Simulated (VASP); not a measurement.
Zr: single point with PBE

The system is Zr.

```
CELL_PARAMETERS angstrom
3.23174 0.00000 0.00000
-1.61587 2.79877 0.00000
0.00000 0.00000 5.17199
ATOMIC_POSITIONS crystal
Zr 0.33333 0.66667 0.25000
Zr 0.66667 0.33333 0.75000
```

```json
{
 "Program": "VASP 6.6.1",
 "Task": "single point",
 "Functional": "PBE",
 "Potentials or basis": "VASP PAW PBE potentials, release 64 (Zr_sv)",
 "Cutoff": "500 eV",
 "k mesh": "15 × 15 × 8",
 "Occupations": "gaussian, width 0.1 eV",
 "Spin": "no spin polarisation",
 "Dipole correction": "no",
 "Further INCAR settings": "ALGO = Normal; EDIFF = 1e-06; NBANDS = 19"
}
```

The pressure is 0.0 GPa and the band gap on the k mesh is zero (bands 12 and 13 overlap by 1.18 eV).

Levels at points of the mesh, in eV from the Fermi level:
```csv
k point,band 9,band 10,band 11,band 12,band 13,band 14,band 15,band 16
"(0.00, 0.00, 0.00)",-5.67,-3.04,0.85,0.85,0.95,1.09,1.53,1.53
"(0.00, 0.00, 0.50)",-3.98,-3.98,0.00,0.00,0.77,0.77,0.77,0.77
```

It took 54 s on 1 thread of Intel(R) Xeon(R) Processor (Emerald Rapids) (shared host), peak memory 0.22 GiB.
